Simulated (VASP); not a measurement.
# PtSe2 in VASP: further runs

Runs on PtSe2. Level: PBEsol. Tasks: single point.

Everything below comes from runs of VASP 6.6.1. Logs are shortened: lines on timing, memory, paths and dates and some standing lists are left out, and cuts for length are marked.

## Step 1: The cell of the first run

The cell holds a sheet with vacuum, 3 atoms: a = 3.730 Å, b = 3.730 Å, c = 16.620 Å, α = 90.00°, β = 90.00°, γ = 120.00°.

## Step 2: Single point, PBEsol

The input, INCAR:

```
SYSTEM = PtSe2
PREC = Accurate ; ENCUT = 400
EDIFF = 1E-6 ; ISMEAR = 0
SIGMA = 0.03 ; LREAL = .FALSE.
LASPH = .TRUE. ; NELM = 120
ALGO = Normal ; ISIF = 2
LWAVE = .FALSE. ; LCHARG = .FALSE.
LDIPOL = .TRUE. ; IDIPOL = 3
DIPOL = 0.5 0.5 0.500 ; GGA = PS
NBANDS = 18 ; GGA_COMPAT = .FALSE.
NELMDL = -8
```

The input, KPOINTS:

```
Automatic mesh
0
G
  12 12 1
  0 0 0
```

The input, POSCAR:

```
PtSe2
1.0
    3.7300000000      0.0000000000      0.0000000000
   -1.8650000000      3.2302747561      0.0000000000
    0.0000000000      0.0000000000     16.6200000000
Se Pt
2 1
Direct
    0.3333330000      0.6666670000      0.4211793020
    0.6666670000      0.3333330000      0.5788206980
    0.0000000000      0.0000000000      0.5000000000
```

Potentials or basis: VASP PAW PBE potentials, release 64 (Se, Pt).

Launch:

```sh
$ cat potpaw_PBE.64/Se/POTCAR potpaw_PBE.64/Pt/POTCAR > POTCAR
$ mpirun -np 1 vasp_std > vasp.out
```

OUTCAR:

```text
SYSTEM = PtSe2
   PREC = Accurate
   ENCUT = 400
   EDIFF = 1E-6
   ISMEAR = 0
   LREAL = .FALSE.
   LASPH = .TRUE.
   NELM = 120
   ISIF = 2
   GGA = PS
   NELMDL = -8

 ion  position               nearest neighbor table
   1  0.333  0.667  0.421-   3 2.52   3 2.52   3 2.52
   2  0.667  0.333  0.579-   3 2.52   3 2.52   3 2.52
   3  0.000  0.000  0.500-   1 2.52   2 2.52   1 2.52   2 2.52   2 2.52   1 2.52

  LATTYP: Found a hexagonal cell.
 ALAT       =     3.7300000000
 C/A-ratio  =     4.4557640751

  Lattice vectors:

 A1 = (   3.7300000000,   0.0000000000,   0.0000000000)
 A2 = (  -1.8650000000,   3.2302747561,   0.0000000000)
 A3 = (   0.0000000000,   0.0000000000,  16.6200000000)

Analysis of symmetry for initial positions (statically):
=====================================================================
 Subroutine PRICEL returns:
 Original cell was already a primitive cell.

 Routine SETGRP: Setting up the symmetry group for a
 hexagonal supercell.

 Subroutine GETGRP returns: Found 12 space group operations
 (whereof 12 operations were pure point group operations)
 out of a pool of 24 trial point group operations.

The static configuration has the point symmetry D_3d.

Analysis of symmetry for dynamics (positions and initial velocities):
=====================================================================
 Subroutine PRICEL returns:
 Original cell was already a primitive cell.

 Routine SETGRP: Setting up the symmetry group for a
 hexagonal supercell.

 Subroutine GETGRP returns: Found 12 space group operations
 (whereof 12 operations were pure point group operations)
 out of a pool of 24 trial point group operations.

The dynamic configuration has the point symmetry D_3d.

 Subroutine INISYM returns: Found 12 space group operations
 (whereof 12 operations are pure point group operations),
 and found     1 'primitive' translations

----------------------------------------------------------------------------------------

                                     Primitive cell

  volume of cell :     200.2531

  direct lattice vectors                    reciprocal lattice vectors
     3.730000000  0.000000000  0.000000000     0.268096515  0.154785595  0.000000000
    -1.865000000  3.230274756  0.000000000     0.000000000  0.309571190  0.000000000
     0.000000000  0.000000000 16.620000000     0.000000000  0.000000000  0.060168472

  length of vectors
     3.730000000  3.730000000 16.620000000     0.309571190  0.309571190  0.060168472

  position of ions in fractional coordinates (direct lattice)
     0.333333000  0.666667000  0.421179302
     0.666667000  0.333333000  0.578820698
     0.000000000  0.000000000  0.500000000

  ion indices of the primitive-cell ions
   primitive index   ion index
                 1           1
                 2           2
                 3           3

----------------------------------------------------------------------------------------

 KPOINTS: Automatic mesh

Automatic generation of k-mesh.
 Grid dimensions read from file:
 generate k-points for:   12   12    1

 Generating k-lattice:

  Cartesian coordinates                     Fractional coordinates (reciprocal lattice)
     0.022341376  0.012898800  0.000000000     0.083333333  0.000000000  0.000000000
     0.000000000  0.025797599  0.000000000     0.000000000  0.083333333  0.000000000
     0.000000000  0.000000000  0.060168472     0.000000000  0.000000000  1.000000000

  Length of vectors
     0.025797599  0.025797599  0.060168472

  Shift w.r.t. Gamma in fractional coordinates (k-lattice)
     0.000000000  0.000000000  0.000000000

 Subroutine IBZKPT returns following result:
 ===========================================

 Found     19 irreducible k-points:

 Following reciprocal coordinates:
            Coordinates               Weight
  0.000000  0.000000  0.000000      1.000000
  0.083333  0.000000  0.000000      6.000000
  0.166667  0.000000  0.000000      6.000000
  0.250000  0.000000  0.000000      6.000000
  0.333333  0.000000  0.000000      6.000000
  0.416667  0.000000  0.000000      6.000000
[... 11 lines left out ...]
  0.333333  0.250000  0.000000     12.000000
  0.333333  0.333333  0.000000      2.000000
   k-points           NKPTS =     19   k-points in BZ     NKDIM =     19   number of bands    NBANDS=     18
   number of dos      NEDOS =    301   number of ions     NIONS =      3
   total plane-waves  NPLWV =  62208
   dimension x,y,z NGX =    24 NGY =   24 NGZ =  108
   dimension x,y,z NGXF=    48 NGYF=   48 NGZF=  216
   ions per type =               2   1
   NGX,Y,Z   is equivalent  to a cutoff of  10.70, 10.70, 10.80 a.u.
   NGXF,Y,Z  is equivalent  to a cutoff of  21.39, 21.39, 21.61 a.u.
 SYSTEM =  PtSe2
   PREC   = accura    normal or accurate (medium, high low for compatibility)
   ISTART =      0    job   : 0-new  1-cont  2-samecut
   ICHARG =      2    charge: 1-file 2-atom 10-const
   ISPIN  =      1    spin polarized calculation?
   LNONCOLLINEAR =      F non collinear calculations
   LSORBIT =      F    spin-orbit coupling
   LASPH  =      T    aspherical Exc in radial PAW
   ENCUT  =  400.0 eV  29.40 Ry    5.42 a.u.   6.08  6.08 27.10*2*pi/ulx,y,z
   NELM   =    120;   NELMIN=  2; NELMDL= -8     # of ELM steps
   EDIFF  = 0.1E-05   stopping-criterion for ELM
   LREAL  =      F    real-space projection
   EDIFFG = 0.1E-04   stopping-criterion for IOM
   NSW    =      0    number of steps for IOM
   IBRION =     -1    ionic relax: 0-MD 1-quasi-New 2-CG
   NFREE  =      0    steps in history (QN), initial steepest desc. (CG)
   ISIF   =      2    stress and relaxation
   ISYM   =      2    0-nonsym 1-usesym 2-fastsym
   POTIM  = 0.5000    time-step for ionic-motion
   TEBEG  =    0.0;   TEEND  =   0.0 temperature during run
   PSTRESS=    0.0 pullay stress
   NELECT =      22.0000    total number of electrons
   NUPDOWN=      -1.0000    fix difference up-down
   EMIN   =  10.00;   EMAX   =-10.00  energy-range for DOS
   EFERMI =   0.00;   METHOD = LEGACY
   ISMEAR =     0;   SIGMA  =   0.03  broadening in eV -4-tet -1-fermi 0-gaus
   EFERMI_NEDOS =   21; number of points for ismear=-14 and -15
   IALGO  =     38    algorithm
   IMIX   =      4    mixing-type and parameters
     AMIX     =   0.40;   BMIX     =  1.00
     AMIX_MAG =   1.60;   BMIX_MAG =  1.00
  volume/ion in A,a.u.               =      66.75       450.46
  Fermi-wavevector in a.u.,A,eV,Ry     =   0.784072  1.481681  8.364439  0.614769
  Thomas-Fermi vector in A             =   1.888130
   LORBIT       =      0    0 simple, 1 ext, 2 COOP (PROOUT), +10 PAW based schemes
   GGA     = PS    functional components
   LHFCALC =     F    Hartree Fock is set to
   AEXX    =    0.0000 exact exchange contribution
   IVDW    =     0    specifies the selected vdW correction
   LEPSILON=     F    determine dielectric tensor
   LRPA    =     F    only Hartree local field effects (RPA)
 non-spin polarized calculation
 Gauss-broadening in eV      SIGMA  =   0.03
  energy-cutoff  :      400.00
  volume of cell :      200.25
 maximum number of plane-waves:      3666
   NGX = 13   NGY = 13   NGZ = 55

 dipolmoment           0.000000      0.000000     -0.000000 electrons x Angstroem

 number of electron      21.9999988 magnetization

 dipolmoment           0.000000      0.000000      0.000000 electrons x Angstroem

 Free energy of the ion-electron system (eV)
  ---------------------------------------------------
  ext. energy  EPLUGINS =         0.00000000
  ---------------------------------------------------
  free energy    TOTEN  =       -15.76471687 eV

  energy without entropy =      -15.76471687  energy(sigma->0) =      -15.76471687

 E-fermi :  -2.2277     XC(G=0):  -4.0296

 val. band max:       -2.3917497160   @ k =   0.0833   0.0000   0.0000
 cond. band min:      -1.0206010902   @ k =   0.2500   0.0000   0.0000
 fundamental gap:      1.3711486258
 Fermi energy:        -2.2277474522

 k-point     1 :       0.0000    0.0000    0.0000
  band No.  band energies     occupation
      1     -16.4001      2.00000
      2     -14.5945      2.00000
      3      -7.4824      2.00000
      4      -7.4824      2.00000
      5      -7.4599      2.00000
      6      -5.2215      2.00000
[... 10 lines left out ...]
     17       3.4540      0.00000
     18       4.9463      0.00000

 k-point     2 :       0.0833    0.0000    0.0000
  band No.  band energies     occupation
      1     -16.3259      2.00000
      2     -14.5997      2.00000
      3      -7.4955      2.00000
      4      -7.4373      2.00000
      5      -7.3860      2.00000
      6      -5.3274      2.00000
[... 10 lines left out ...]
     17       3.6175      0.00000
     18       4.9382      0.00000

 k-point     3 :       0.1667    0.0000    0.0000
  band No.  band energies     occupation
      1     -16.1125      2.00000
      2     -14.6154      2.00000
      3      -7.5090      2.00000
      4      -7.3173      2.00000
      5      -7.1801      2.00000
      6      -5.7142      2.00000
[... 10 lines left out ...]
     17       4.1204      0.00000
     18       4.9904      0.00000

 k-point     4 :       0.2500    0.0000    0.0000
  band No.  band energies     occupation
      1     -15.7903      2.00000
      2     -14.6408      2.00000
      3      -7.5053      2.00000
      4      -7.1713      2.00000
      5      -6.9605      2.00000
      6      -6.2708      2.00000
[... 270 lines left out ...]
      4      -7.2149      2.00000
      5      -6.8031      2.00000
      6      -6.0764      2.00000
[... 10 lines left out ...]
     17       6.4254      0.00000
     18       6.5564      0.00000

 k-point    18 :       0.3333    0.2500    0.0000
  band No.  band energies     occupation
      1     -14.8090      2.00000
      2     -14.7324      2.00000
      3      -7.8988      2.00000
      4      -7.2447      2.00000
      5      -6.8846      2.00000
      6      -5.9201      2.00000
[... 10 lines left out ...]
     17       6.2843      0.00000
     18       6.6772      0.00000

 k-point    19 :       0.3333    0.3333    0.0000
  band No.  band energies     occupation
      1     -14.7403      2.00000
      2     -14.7403      2.00000
      3      -7.6728      2.00000
      4      -7.2657      2.00000
      5      -7.2657      2.00000
      6      -5.8208      2.00000
[... 10 lines left out ...]
     17       6.4438      0.00000
     18       6.5648      0.00000

------------------------ aborting loop because EDIFF is reached ----------------------------------------

 vacuum level on the upper side and lower side of the slab       (xc-potential included)        -0.172        -0.172

  FORCE on cell =-STRESS in cart. coord.  units (eV):
  Direction    XX          YY          ZZ          XY          YZ          ZX
  --------------------------------------------------------------------------------------
  -------------------------------------------------------------------------------------
  Total       -1.3338732     -1.3338732     -0.9684700      0.0000000      0.0000000     -0.0000000
  in kB      -10.6720001    -10.6720001     -7.7484966      0.0000000      0.0000000     -0.0000000
  external PRESSURE =      -9.6974990 kB  Pullay stress =       0.0000000 kB

 VOLUME and BASIS-vectors are now :
 -----------------------------------------------------------------------------
  energy-cutoff  :      400.00
  volume of cell :      200.25
      direct lattice vectors                 reciprocal lattice vectors
     3.730000000  0.000000000  0.000000000     0.268096515  0.154785595  0.000000000
    -1.865000000  3.230274756  0.000000000     0.000000000  0.309571190  0.000000000
     0.000000000  0.000000000 16.620000000     0.000000000  0.000000000  0.060168472

 POSITION                                       TOTAL-FORCE (eV/Angst)
 -----------------------------------------------------------------------------------
     -0.00000      2.15352      7.00000        -0.000000      0.000000      0.359201
      1.86500      1.07676      9.62000         0.000000     -0.000000     -0.359201
      0.00000      0.00000      8.31000         0.000000      0.000000      0.000000
 -----------------------------------------------------------------------------------
    total drift:                                0.000000      0.000000      0.000000

  FREE ENERGIE OF THE ION-ELECTRON SYSTEM (eV)
  ---------------------------------------------------
  free  energy   TOTEN  =       -15.7647168716 eV

  energy  without entropy=      -15.7647168716  energy(sigma->0) =      -15.76471687

 vacuum level on the upper side and lower side of the slab         3.245         3.245
```

Run time: 84 s. Hardware: 1 thread of Intel Xeon (Emerald Rapids), shared host; peak memory 0.25 GiB.

What came out:

```yaml
Free_energy: -15.7647 eV
Largest_force: 0.359 eV/Å
Band_gap_on_the_k_mesh: 1.37 eV (least direct gap 1.59 eV)
```

Forces on the atoms (eV/Å):
```
Se   0.000  0.000  0.359
Se   0.000  0.000 -0.359
Pt   0.000  0.000  0.000
```

Levels at points of the mesh, in eV from the valence-band top:
```csv
k point,band 8,band 9,band 10,band 11,band 12,band 13,band 14,band 15
"(0.00, 0.00, 0.00)",-1.23,-0.60,0.00,0.00,2.97,2.97,4.55,5.30
"(0.50, 0.00, 0.00)",-2.28,-1.94,-1.83,-1.40,2.39,2.72,4.66,6.12
```

Caveat: the PAW data sets were made with another functional, which shifts forces and pressure a little; spin-orbit coupling is left out, which moves the levels of the heavy elements.

## Step 3: Single point, PBEsol

This run uses another cell than the first one.

The input, INCAR:

```
PREC     = Accurate       # precision mode
ENCUT    = 400            # plane-wave cutoff, eV
EDIFF    = 1E-6           # SCF threshold, eV
ISMEAR   = 0              # smearing method
SIGMA    = 0.03           # smearing width, eV
LREAL    = False          # projectors in reciprocal space
LASPH    = True           # aspherical terms in the spheres
NELM     = 120            # most SCF steps
ALGO     = Normal         # electronic algorithm
ISIF     = 2              # what is computed and relaxed
LWAVE    = False          # write WAVECAR
LCHARG   = False          # write CHGCAR
LDIPOL   = True         
IDIPOL   = 3            
DIPOL    = 0.5 0.5 0.286
GGA      = PS             # functional
NBANDS   = 18             # bands
GGA_COMPAT= False        
NELMDL   = -8
```

The input, KPOINTS:

```
regular mesh
0
Gamma
  12 12 1
```

The input, POSCAR:

```
PtSe2
1.0
    3.7002321797      0.0000000000      0.0000000000
   -1.8501160899      3.2044950675      0.0000000000
    0.0000000000      0.0000000000     29.0400000030
Se Pt
2 1
Direct
    0.3333333333      0.6666666667      0.2415497089
    0.6666666667      0.3333333333      0.3307643406
    0.0000000000      0.0000000000      0.2861570248
```

Potentials or basis: VASP PAW PBE potentials, release 64 (Se, Pt).

Launch:

```sh
$ cat potpaw_PBE.64/Se/POTCAR potpaw_PBE.64/Pt/POTCAR > POTCAR
$ mpirun -np 1 vasp_std > vasp.out
```

Run time: 4.6 min. Hardware: 1 thread of Intel Xeon 8481C, shared host; peak memory 0.33 GiB.

It converged, with:

* Free energy: -15.7808 eV
* Largest force: 0.013 eV/Å
* Band gap on the k mesh: 1.41 eV (least direct gap 1.63 eV)

Forces in eV/Å, atoms in the order of the input:
```
Se   0.000  0.000 -0.013
Se   0.000  0.000  0.013
Pt   0.000  0.000  0.000
```

Levels at points of the mesh, in eV from the valence-band top:
| k point | band 9 | band 10 | band 11 | band 12 | band 13 | band 14 |
| --- | --- | --- | --- | --- | --- | --- |
| (0.00, 0.00, 0.00) | -0.63 | 0.00 | 0.00 | 3.08 | 3.08 | 4.64 |
| (0.50, 0.00, 0.00) | -2.00 | -1.90 | -1.44 | 2.49 | 2.82 | 4.72 |

Caveat: the PAW data sets were made with another functional, which shifts forces and pressure a little; spin-orbit coupling is left out, which moves the levels of the heavy elements.
